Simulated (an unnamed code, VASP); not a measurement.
# MgO: VASP beside the unnamed code

INCAR

```
SYSTEM = MgO
PREC = Accurate
ENCUT = 1340
EDIFF = 1E-7
ISMEAR = 0
SIGMA = 0.1
LREAL = .FALSE.
LASPH = .TRUE.
NELM = 120
ALGO = Normal
ISIF = 3
LWAVE = .FALSE.
LCHARG = .FALSE.
GGA = PE
IBRION = 2
NSW = 90
EDIFFG = -0.04
GGA_COMPAT = .FALSE.
NELMIN = 4
```

Contents of KPOINTS:

```
Automatic mesh
0
G
  6 6 6
  0 0 0
```

The input POSCAR:

```
MgO
1.0
    0.0000000000      3.5539112877      2.9547124076
    2.0379140627      0.0000000000      2.9547124076
    2.0379140627      3.5539112877      0.0000000000
Mg O
2 2
Direct
    0.2079371506      0.7079371506      0.2920628494
    0.7079371506      0.2079371506      0.7920628494
    0.1666666667      0.5000000000      0.8333333333
    0.5000000000      0.1666666667      0.5000000000
```

Input for the unnamed code:

```yaml
crystal:
  lattice:
    - [0.0, 3.5539112877, 2.9547124076]
    - [2.0379140627, 0.0, 2.9547124076]
    - [2.0379140627, 3.5539112877, 0.0]
  atoms:
    - { symbol: Mg, position: [0.2079371506, 0.7079371506, 0.2920628494] }
    - { symbol: Mg, position: [0.7079371506, 0.2079371506, 0.7920628494] }
    - { symbol: O, position: [0.1666666667, 0.5, 0.8333333333] }
    - { symbol: O, position: [0.5, 0.1666666667, 0.5] }
basis:
  ecutwfc: 420
kpoints:
  mp_grid: { grid: [6, 6, 6] }
hamiltonian:
  xc: pbe
scf:
  occupations: { method: gaussian, width: 0.1 }
  lower_state_search: "off"
output:
  forces: true
  stress: true
  eigenvalues: true
relax:
  adjacent_minimum: "off"
  f_tol: 0.04
  max_steps: 70
  cell: { stress_tol: 0.4 }
```

Alike in both runs: task relaxation of cell and atoms; functional PBE; k mesh 6 × 6 × 6; occupations gaussian, width 0.1 eV; no spin polarisation.

|  | VASP | unnamed code |
| --- | --- | --- |
| version | VASP 6.6.1 | unnamed code |
| potentials or method | VASP PAW PBE potentials, release 64 (Mg_sv, O_h), cutoff 1340 eV | scalar-relativistic, plane waves, PAW |
| valence electrons in the cell | 32 | 32 |

```csv
,VASP,unnamed code,unnamed code less VASP
"gap on the k mesh at the Fermi level, each at its own relaxed structure (eV)",1.86,2.12,+0.268
relaxed volume (Å³/atom),15.39,18.15,+2.760
relaxed length of the cell vector where the two differ most in proportion (Å),4.783,5.347,+0.5640
```

One of these differences is far larger than is usual between the two programs; its cause wasn't traced.

Noted on VASP's run: the volume moved by over 15 %.

Cost of the runs:

|  | VASP | unnamed code |
| --- | --- | --- |
| wall time | not given | 185 s |
| run on | 1 core | 1 thread |
| processor | Intel Xeon 6975P-C (Granite Rapids) | Intel Xeon Platinum 8259CL (Skylake/Cascade Lake) |
| launch command | `mpirun -np 1 vasp_std > vasp.out` | `dft run input.yaml --threads 1 --pin off --max-ram 2560MiB --backend cpu --events-out ev --progress --plain --runs-dir out` |

Each run was timed once on a shared host, so it is rough. The unnamed code's time covers its whole relaxation, of 27 steps. The unnamed code was a development build. These times show the scale of the cost.
